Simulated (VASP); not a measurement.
Set up this calculation in VASP 6.6.1, as the native input.

```yaml
Task: single point
Functional: PBEsol
Potentials_or_basis: VASP PAW PBE potentials, release 64 (N)
Cutoff: 520 eV
k_mesh: 4 × 4 × 4
Occupations: gaussian, width 0.05 eV
Spin: collinear spin, ferromagnetic start
Starting_moments: "[3.24, 3.24, 3.24, 3.24] μB"
Dipole_correction: no
Further_INCAR_settings: ALGO = Normal; EDIFF = 1e-06; NBANDS = 22
```

The structure of N lies in POSCAR:

```
N
1.0
    5.8493571874      0.0000000000     -0.0584935719
    0.0000000000      5.8493571874      0.0000000000
   -0.0584935719      0.0000000000      5.8493571874
N
4
Direct
    0.0000638858      0.0000638858      0.0000638858
    0.4999361142      0.9999361142      0.5000638858
    0.5000638858      0.4999361142      0.9999361142
    0.9999361142      0.5000638858      0.4999361142
```

This cell differs from its parent crystal: strain -0.0200 x Voigt [0, 0, 0, 0, 1, 0].

One way to write it, as run:

INCAR

```
SYSTEM = N
  ALGO = Normal
  EDIFF = 1E-6
  ENCUT = 520
  GGA = PS
  ISIF = 2
  ISMEAR = 0
  ISPIN = 2
  LASPH = .TRUE.
  LCHARG = .TRUE.
  LELF = .TRUE.
  LORBIT = 11
  LREAL = .FALSE.
  LVHAR = .TRUE.
  LWAVE = .FALSE.
  MAGMOM = 3.24 3.24 3.24 3.24
  NBANDS = 22
  NELM = 150
  PREC = Accurate
  SIGMA = 0.05
```

KPOINTS

```
k-points
0
G
  4 4 4
  0 0 0
```

Potentials or basis: VASP PAW PBE potentials, release 64 (N).

The run is started by

```console
$ cat potpaw_PBE.64/N/POTCAR > POTCAR
$ mpirun -np 1 vasp_std > vasp.out
```

Results of the run:

```
Pressure                                              : 0.0 GPa
Band gap on the k mesh                                : 3.33 eV
Net moment                                            : 12.00 μB per cell
Site moments                                          : N +1.94 μB
Valence electrons inside the program's atomic spheres : N 3.27
```

Caveat: the cell differs from its parent crystal (strain -0.0200 x Voigt [0, 0, 0, 0, 1, 0]); the nearest neighbours stand farther apart than a usual bond; the PAW data sets were made with another functional, which shifts forces and pressure a little; this functional lacks dispersion, which binds layers or chains, so the pressure and a relaxed spacing across them are unreliable.

Run time: 120 s on 1 thread of Intel(R) Xeon(R) 6975P-C (Granite Rapids), on a shared host, peak memory 0.48 GiB.
